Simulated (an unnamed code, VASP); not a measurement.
## Lu: VASP beside the unnamed code

```xyz
2
Lattice="3.5181 0.0000 0.0000 -1.7590 3.0467 0.0000 0.0000 0.0000 5.4461" Properties=species:S:1:pos:R:3 pbc="T T T"
Lu    0.0000    2.0311    1.3615
Lu    1.7590    1.0156    4.0846
```

Alike in both runs: task electric field gradients; functional PBEsol; k mesh 12 × 12 × 7; occupations fermi-dirac, width 0.03 eV; no spin polarisation.

|  | VASP | unnamed code |
| --- | --- | --- |
| version | VASP 6.6.1 | unnamed code |
| potentials or method | VASP PAW PBE potentials, release 64 (Lu) | PAW with the unnamed code's default frozen-core files, scalar-relativistic |
| plane-wave cutoff (eV) | 520 | 420 |
| valence electrons in the cell | 50 | 50 |

```csv
,VASP,unnamed code,unnamed code less VASP
pressure (GPa),-2.6,-2.7,-0.12
"traceless stress, the component that is largest in VASP (GPa)",0.17,0.17,+0.002
size of Vzz on the site where it differs most (V/Å²),79.0,68.9,-10.10
```

VASP's potentials were made for PBE, not for PBEsol.

Spin-orbit coupling is off throughout.

Cost of the runs:

- unnamed code: 14 s of wall time on 1 thread of an Arm Neoverse V1, started by `dft run input.yaml --threads 1 --pin off --max-ram 2048MiB --backend cpu --events-out ev --progress --plain --runs-dir out`.

Each run was timed once on a host shared with other jobs, which can slow it. A time includes anything else that the run computed. The unnamed code was a development build. These times show the scale of the cost.
